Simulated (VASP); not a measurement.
# MgO in VASP: further runs

The runs below take MgO through single point, with PBE+D3(BJ).

All numbers are computed with VASP 6.6.1; they aren't measurements. Logs are shortened: lines on timing, memory, paths and dates and some standing lists are left out, and cuts for length are marked.

## 1. The cell of the first run

The cell holds a slab with vacuum, 4 atoms: a = 3.295 Å, b = 3.295 Å, c = 17.500 Å, α = 90.00°, β = 90.00°, γ = 120.00°.

## 2. Single point, PBE+D3(BJ)

INCAR reads:

```
  PREC = Accurate
  ENCUT = 520
  EDIFF = 1E-6
  ISMEAR = 0
  SIGMA = 0.05
  LREAL = False
  LASPH = True
  NELM = 120
  ALGO = Normal
  ISIF = 2
  LWAVE = False
  LCHARG = True
  LDIPOL = True
  IDIPOL = 3
  DIPOL = 0.5 0.5 0.383
  GGA = PE
  IVDW = 12
  LELF = True
  LVHAR = True
  LVACPOTAV = True
  NBANDS = 16
  GGA_COMPAT = False
  NELMDL = -8
```

KPOINTS reads:

```
regular mesh
0
Gamma
  9 9 1
```

POSCAR reads:

```
MgO
1.0
    3.2945171172      0.0000000000      0.0000000000
   -1.6472585586      2.8531355167      0.0000000000
    0.0000000000      0.0000000000     17.5000000000
Mg O
2 2
Direct
    0.3333333333      0.6666666667      0.2571428571
    0.3333333333      0.6666666667      0.5085714286
    0.6666666667      0.3333333333      0.2571428571
    0.0000000000      1.0000000000      0.5085714286
```

Potentials or basis: VASP PAW PBE potentials, release 64 (Mg, O).

On the command line:

```
$ cat potpaw_PBE.64/Mg/POTCAR potpaw_PBE.64/O/POTCAR > POTCAR
$ mpirun -np 1 vasp_std > vasp.out
```

OUTCAR:

```text
PREC = Accurate
   ENCUT = 520
   EDIFF = 1E-6
   ISMEAR = 0
   LREAL = False
   LASPH = True
   NELM = 120
   ISIF = 2
   GGA = PE
   IVDW = 12
   NELMDL = -8
 IVDW          = 12

 ion  position               nearest neighbor table
   1  0.333  0.667  0.257-   3 1.90   3 1.90   3 1.90
   2  0.333  0.667  0.509-   4 1.90   4 1.90   4 1.90
   3  0.667  0.333  0.257-   1 1.90   1 1.90   1 1.90
   4  0.000  0.000  0.509-   2 1.90   2 1.90   2 1.90

  LATTYP: Found a hexagonal cell.
 ALAT       =     3.2945171172
 C/A-ratio  =     5.3118558433

  Lattice vectors:

 A1 = (   3.2945171172,   0.0000000000,   0.0000000000)
 A2 = (  -1.6472585586,   2.8531355167,   0.0000000000)
 A3 = (   0.0000000000,   0.0000000000,  17.5000000000)

Analysis of symmetry for initial positions (statically):
=====================================================================
 Subroutine PRICEL returns:
 Original cell was already a primitive cell.

 Routine SETGRP: Setting up the symmetry group for a
 hexagonal supercell.

 Subroutine GETGRP returns: Found 12 space group operations
 (whereof  6 operations were pure point group operations)
 out of a pool of 24 trial point group operations.

The static configuration has the point symmetry C_3v.
 The point group associated with its full space group is D_3d.

Analysis of symmetry for dynamics (positions and initial velocities):
=====================================================================
 Subroutine PRICEL returns:
 Original cell was already a primitive cell.

 Routine SETGRP: Setting up the symmetry group for a
 hexagonal supercell.

 Subroutine GETGRP returns: Found 12 space group operations
 (whereof  6 operations were pure point group operations)
 out of a pool of 24 trial point group operations.

The dynamic configuration has the point symmetry C_3v.
 The point group associated with its full space group is D_3d.

 Subroutine INISYM returns: Found 12 space group operations
 (whereof  6 operations are pure point group operations),
 and found     1 'primitive' translations

----------------------------------------------------------------------------------------

                                     Primitive cell

  volume of cell :     164.4948

  direct lattice vectors                    reciprocal lattice vectors
     3.294517117  0.000000000  0.000000000     0.303534620  0.175245794  0.000000000
    -1.647258559  2.853135517  0.000000000     0.000000000  0.350491589  0.000000000
     0.000000000  0.000000000 17.500000000     0.000000000  0.000000000  0.057142857

  length of vectors
     3.294517117  3.294517117 17.500000000     0.350491589  0.350491589  0.057142857

  position of ions in fractional coordinates (direct lattice)
     0.333333333  0.666666667  0.257142857
     0.333333333  0.666666667  0.508571429
     0.666666667  0.333333333  0.257142857
     0.000000000  0.000000000  0.508571429

  ion indices of the primitive-cell ions
   primitive index   ion index
                 1           1
                 2           2
                 3           3
                 4           4

----------------------------------------------------------------------------------------

 KPOINTS: regular mesh

Automatic generation of k-mesh.
 Grid dimensions read from file:
 generate k-points for:    9    9    1

 Generating k-lattice:

  Cartesian coordinates                     Fractional coordinates (reciprocal lattice)
     0.033726069  0.019471755  0.000000000     0.111111111  0.000000000  0.000000000
     0.000000000  0.038943510  0.000000000     0.000000000  0.111111111  0.000000000
     0.000000000  0.000000000  0.057142857     0.000000000  0.000000000  1.000000000

  Length of vectors
     0.038943510  0.038943510  0.057142857

  Shift w.r.t. Gamma in fractional coordinates (k-lattice)
     0.000000000  0.000000000  0.000000000

 Subroutine IBZKPT returns following result:
 ===========================================

 Found     12 irreducible k-points:

 Following reciprocal coordinates:
            Coordinates               Weight
  0.000000  0.000000  0.000000      1.000000
  0.111111  0.000000  0.000000      6.000000
  0.222222  0.000000  0.000000      6.000000
  0.333333  0.000000  0.000000      6.000000
  0.444444  0.000000  0.000000      6.000000
  0.111111  0.111111  0.000000      6.000000
  0.222222  0.111111  0.000000     12.000000
  0.333333  0.111111  0.000000     12.000000
  0.444444  0.111111  0.000000      6.000000
  0.222222  0.222222  0.000000      6.000000
  0.333333  0.222222  0.000000     12.000000
  0.333333  0.333333  0.000000      2.000000
   k-points           NKPTS =     12   k-points in BZ     NKDIM =     12   number of bands    NBANDS=     16
   number of dos      NEDOS =    301   number of ions     NIONS =      4
   total plane-waves  NPLWV = 109760
   dimension x,y,z NGX =    28 NGY =   28 NGZ =  140
   dimension x,y,z NGXF=    56 NGYF=   56 NGZF=  280
   ions per type =               2   2
   NGX,Y,Z   is equivalent  to a cutoff of  14.13, 14.13, 13.30 a.u.
   NGXF,Y,Z  is equivalent  to a cutoff of  28.26, 28.26, 26.60 a.u.
 SYSTEM =  unknown system
   PREC   = accura    normal or accurate (medium, high low for compatibility)
   ISTART =      0    job   : 0-new  1-cont  2-samecut
   ICHARG =      2    charge: 1-file 2-atom 10-const
   ISPIN  =      1    spin polarized calculation?
   LNONCOLLINEAR =      F non collinear calculations
   LSORBIT =      F    spin-orbit coupling
   LASPH  =      T    aspherical Exc in radial PAW
   ENCUT  =  520.0 eV  38.22 Ry    6.18 a.u.   6.13  6.13 32.54*2*pi/ulx,y,z
   NELM   =    120;   NELMIN=  2; NELMDL= -8     # of ELM steps
   EDIFF  = 0.1E-05   stopping-criterion for ELM
   LREAL  =      F    real-space projection
   EDIFFG = 0.1E-04   stopping-criterion for IOM
   NSW    =      0    number of steps for IOM
   IBRION =     -1    ionic relax: 0-MD 1-quasi-New 2-CG
   NFREE  =      0    steps in history (QN), initial steepest desc. (CG)
   ISIF   =      2    stress and relaxation
   ISYM   =      2    0-nonsym 1-usesym 2-fastsym
   POTIM  = 0.5000    time-step for ionic-motion
   TEBEG  =    0.0;   TEEND  =   0.0 temperature during run
   PSTRESS=    0.0 pullay stress
   NELECT =      16.0000    total number of electrons
   NUPDOWN=      -1.0000    fix difference up-down
   EMIN   =  10.00;   EMAX   =-10.00  energy-range for DOS
   EFERMI =   0.00;   METHOD = LEGACY
   ISMEAR =     0;   SIGMA  =   0.05  broadening in eV -4-tet -1-fermi 0-gaus
   EFERMI_NEDOS =   21; number of points for ismear=-14 and -15
   IALGO  =     38    algorithm
   IMIX   =      4    mixing-type and parameters
     AMIX     =   0.40;   BMIX     =  1.00
     AMIX_MAG =   1.60;   BMIX_MAG =  1.00
  volume/ion in A,a.u.               =      41.12       277.52
  Fermi-wavevector in a.u.,A,eV,Ry     =   0.752889  1.422753  7.712344  0.566841
  Thomas-Fermi vector in A             =   1.850203
   LORBIT       =      0    0 simple, 1 ext, 2 COOP (PROOUT), +10 PAW based schemes
   GGA     = PE    functional components
   LHFCALC =     F    Hartree Fock is set to
   AEXX    =    0.0000 exact exchange contribution
   IVDW    =    12    specifies the selected vdW correction
   LEPSILON=     F    determine dielectric tensor
   LRPA    =     F    only Hartree local field effects (RPA)
 non-spin polarized calculation
 Gauss-broadening in eV      SIGMA  =   0.05
  energy-cutoff  :      520.00
  volume of cell :      164.49
 maximum number of plane-waves:      4470
 NGX is ok and might be reduce to    28
   NGX = 13   NGY = 13   NGZ = 65

 dipolmoment           0.000000      0.000000     -0.000000 electrons x Angstroem

 number of electron      15.9999999 magnetization

 dipolmoment           0.000000      0.000000      0.000001 electrons x Angstroem

 Free energy of the ion-electron system (eV)
  ---------------------------------------------------
  ext. energy  EPLUGINS =         0.00000000
  ---------------------------------------------------
  free energy    TOTEN  =       -21.96530614 eV

  energy without entropy =      -21.96530614  energy(sigma->0) =      -21.96530614

 E-fermi :  -3.3935     XC(G=0):  -3.8669

 val. band max:       -3.6623198861   @ k =   0.3333   0.3333   0.0000
 cond. band min:      -0.6451314840   @ k =   0.0000   0.0000   0.0000
 fundamental gap:      3.0171884021
 Fermi energy:        -3.3934681879

 k-point     1 :       0.0000    0.0000    0.0000
  band No.  band energies     occupation
      1     -19.0132      2.00000
      2     -19.0053      2.00000
      3      -4.7972      2.00000
      4      -4.4526      2.00000
      5      -3.9893      2.00000
      6      -3.9893      2.00000
[... 8 lines left out ...]
     15       4.9046      0.00000
     16       7.6520      0.00000

 k-point     2 :       0.1111    0.0000    0.0000
  band No.  band energies     occupation
      1     -18.9668      2.00000
      2     -18.9595      2.00000
      3      -4.7020      2.00000
      4      -4.3926      2.00000
      5      -4.3167      2.00000
      6      -4.2825      2.00000
[... 8 lines left out ...]
     15       5.1398      0.00000
     16       7.8520      0.00000

 k-point     3 :       0.2222    0.0000    0.0000
  band No.  band energies     occupation
      1     -18.8469      2.00000
      2     -18.8410      2.00000
      3      -4.9986      2.00000
      4      -4.9609      2.00000
      5      -4.4235      2.00000
      6      -4.1618      2.00000
[... 8 lines left out ...]
     15       5.7764      0.00000
     16       7.9589      0.00000
[... 134 lines left out ...]
 k-point    11 :       0.3333    0.2222    0.0000
  band No.  band energies     occupation
      1     -18.5717      2.00000
      2     -18.5703      2.00000
      3      -5.6605      2.00000
      4      -5.6370      2.00000
      5      -4.8064      2.00000
      6      -4.7920      2.00000
[... 8 lines left out ...]
     15       6.4836      0.00000
     16       6.5431      0.00000

 k-point    12 :       0.3333    0.3333    0.0000
  band No.  band energies     occupation
      1     -18.5465      2.00000
      2     -18.5465      2.00000
      3      -5.3417      2.00000
      4      -5.3416      2.00000
      5      -5.2715      2.00000
      6      -5.2332      2.00000
[... 8 lines left out ...]
     15       5.7305      0.00000
     16       7.0798      0.00000

------------------------ aborting loop because EDIFF is reached ----------------------------------------

 Edisp (eV)   -0.40325

 E8    (eV) :    -0.1617

  FORCE on cell =-STRESS in cart. coord.  units (eV):
  Direction    XX          YY          ZZ          XY          YZ          ZX
  --------------------------------------------------------------------------------------
  -------------------------------------------------------------------------------------
  Total      -0.16988    -0.16988    -0.29068    -0.00000     0.00000     0.00000
  in kB      -1.65465    -1.65465    -2.83118    -0.00000     0.00000     0.00000
  external pressure =       -2.05 kB  Pullay stress =        0.00 kB

 VOLUME and BASIS-vectors are now :
 -----------------------------------------------------------------------------
  energy-cutoff  :      520.00
  volume of cell :      164.49
      direct lattice vectors                 reciprocal lattice vectors
     3.294517117  0.000000000  0.000000000     0.303534620  0.175245794  0.000000000
    -1.647258559  2.853135517  0.000000000     0.000000000  0.350491589  0.000000000
     0.000000000  0.000000000 17.500000000     0.000000000  0.000000000  0.057142857

 POSITION                                       TOTAL-FORCE (eV/Angst)
 -----------------------------------------------------------------------------------
     -0.00000      1.90209      4.50000         0.000000      0.000000      0.051939
     -0.00000      1.90209      8.90000         0.000000     -0.000000     -0.051939
      1.64726      0.95105      4.50000         0.000000      0.000000      0.002861
      0.00000      0.00000      8.90000        -0.000000      0.000000     -0.002861
 -----------------------------------------------------------------------------------
    total drift:                               -0.000000      0.000000      0.000003

  FREE ENERGIE OF THE ION-ELECTRON SYSTEM (eV)
  ---------------------------------------------------
  free  energy   TOTEN  =       -22.3685572412 eV

  energy  without entropy=      -22.3685572412  energy(sigma->0) =      -22.36855724

 vacuum level on the upper side and lower side of the slab         1.881         1.881
```

It took 62 s on 1 thread of Intel Xeon (Emerald Rapids), shared host; peak memory 0.32 GiB.

What came out:

```yaml
Free_energy: -22.3686 eV
Largest_force: 0.052 eV/Å
Band_gap_on_the_k_mesh: 3.02 eV (least direct gap 3.34 eV)
Dispersion_energy_per_atom: -0.101 eV
```

Forces in eV/Å, atoms in the order of the input:
```
Mg   0.000  0.000  0.052
Mg   0.000  0.000 -0.052
O    0.000  0.000  0.003
O    0.000  0.000 -0.003
```

## 3. Single point, PBE+D3(BJ) (layers slid over each other)

INCAR reads:

```
  ALGO = Normal
  DIPOL = 0.5 0.5 0.383
  EDIFF = 1E-6
  ENCUT = 520
  GGA = PE
  GGA_COMPAT = False
  IDIPOL = 3
  ISIF = 2
  ISMEAR = 0
  IVDW = 12
  LASPH = True
  LCHARG = False
  LDIPOL = True
  LREAL = False
  LWAVE = False
  NBANDS = 16
  NELM = 120
  NELMDL = -8
  PREC = Accurate
  SIGMA = 0.05
```

KPOINTS reads:

```
k-points
0
Gamma
  9 9 1
```

POSCAR reads:

```
MgO
1.0
    3.2945171172      0.0000000000      0.0000000000
   -1.6472585586      2.8531355167      0.0000000000
    0.0000000000      0.0000000000     17.5000000000
Mg O
2 2
Direct
    0.3333333333      0.6666666667      0.2571428571
    1.0000000000      1.0000000000      0.5085714286
    0.6666666667      0.3333333333      0.2571428571
    0.6666666667      1.3333333333      0.5085714286
```

Potentials or basis: VASP PAW PBE potentials, release 64 (Mg, O).

On the command line:

```
$ cat potpaw_PBE.64/Mg/POTCAR potpaw_PBE.64/O/POTCAR > POTCAR
$ mpirun -np 1 vasp_std > vasp.out
```

OUTCAR:

```text
EDIFF = 1E-6
   ENCUT = 520
   GGA = PE
   ISIF = 2
   ISMEAR = 0
   IVDW = 12
   LASPH = True
   LREAL = False
   NELM = 120
   NELMDL = -8
   PREC = Accurate
 IVDW          = 12

 ion  position               nearest neighbor table
   1  0.333  0.667  0.257-   3 1.90   3 1.90   3 1.90
   2  0.000  0.000  0.509-   4 1.90   4 1.90   4 1.90
   3  0.667  0.333  0.257-   1 1.90   1 1.90   1 1.90
   4  0.667  0.333  0.509-   2 1.90   2 1.90   2 1.90

  LATTYP: Found a hexagonal cell.
[... 426 lines left out ...]
  --------------------------------------------------------------------------------------
  -------------------------------------------------------------------------------------
  Total      -0.16398    -0.16398    -0.30823     0.00000     0.00000    -0.00000
  in kB      -1.59721    -1.59721    -3.00212     0.00000     0.00000    -0.00000
  external pressure =       -2.07 kB  Pullay stress =        0.00 kB

 VOLUME and BASIS-vectors are now :
 -----------------------------------------------------------------------------
  energy-cutoff  :      520.00
  volume of cell :      164.49
      direct lattice vectors                 reciprocal lattice vectors
     3.294517117  0.000000000  0.000000000     0.303534620  0.175245794  0.000000000
    -1.647258559  2.853135517  0.000000000     0.000000000  0.350491589  0.000000000
     0.000000000  0.000000000 17.500000000     0.000000000  0.000000000  0.057142857

 POSITION                                       TOTAL-FORCE (eV/Angst)
 -----------------------------------------------------------------------------------
     -0.00000      1.90209      4.50000        -0.000000      0.000000      0.061718
      0.00000      0.00000      8.90000         0.000000     -0.000000     -0.061718
      1.64726      0.95105      4.50000        -0.000000      0.000000     -0.002818
      1.64726      0.95105      8.90000         0.000000      0.000000      0.002818
 -----------------------------------------------------------------------------------
    total drift:                               -0.000000      0.000000     -0.000006

  FREE ENERGIE OF THE ION-ELECTRON SYSTEM (eV)
  ---------------------------------------------------
  free  energy   TOTEN  =       -22.3705449501 eV

  energy  without entropy=      -22.3705449501  energy(sigma->0) =      -22.37054495

 vacuum level on the upper side and lower side of the slab         1.866         1.866
```

OSZICAR:

```text
N       E                     dE             d eps       ncg     rms          rms(c)
DAV:   1     0.118483159140E+03    0.11848E+03   -0.57211E+03   384   0.744E+02
DAV:   2    -0.113311366393E+02   -0.12981E+03   -0.11889E+03   624   0.174E+02
DAV:   3    -0.283714366231E+02   -0.17040E+02   -0.16953E+02   440   0.756E+01
[... 14 lines left out ...]
DAV:  18    -0.219667454815E+02   -0.55709E-03   -0.99109E-05   416   0.428E-02    0.686E-03
DAV:  19    -0.219668418894E+02   -0.96408E-04   -0.19420E-05   472   0.244E-02    0.764E-03
DAV:  20    -0.219668988229E+02   -0.56933E-04   -0.86175E-06   416   0.159E-02    0.929E-04
DAV:  21    -0.219669013428E+02   -0.25200E-05   -0.26316E-07   344   0.351E-03    0.101E-03
DAV:  22    -0.219669014482E+02   -0.10540E-06   -0.11607E-07   320   0.194E-03
   1 F= -.22370545E+02 E0= -.22370545E+02  d E =-.441295E-16
```

stdout:

```text
POSCAR found type information on POSCAR MgO
 POSCAR found :  2 types and       4 ions
 scaLAPACK will be used
 LDA part: xc-table for (Slater+PW92), standard interpolation
 POSCAR, INCAR and KPOINTS ok, starting setup
 FFT: planning ... GRIDC
 FFT: planning ... GRID_SOFT
 FFT: planning ... GRID
 WAVECAR not read
 entering main loop
```

Run time: 2 min. Hardware: 1 thread of Intel Xeon 8481C, shared host; peak memory 0.32 GiB.

What came out:

```yaml
Free_energy: -22.3705 eV
Largest_force: 0.062 eV/Å
Band_gap_on_the_k_mesh: 2.96 eV (least direct gap 3.34 eV)
Dispersion_energy_per_atom: -0.101 eV
```

Forces on the atoms (eV/Å):
```
Mg   0.000  0.000  0.062
Mg   0.000  0.000 -0.062
O    0.000  0.000 -0.003
O    0.000  0.000  0.003
```

Levels at points of the mesh, in eV from the valence-band top:
| k point | band 6 | band 7 | band 8 | band 9 | band 10 | band 11 |
| --- | --- | --- | --- | --- | --- | --- |
| (0.00, 0.00, 0.00) | -0.39 | -0.39 | -0.39 | 2.96 | 3.94 | 5.04 |

Caveat: the cell differs from its parent crystal (layers slid over each other).
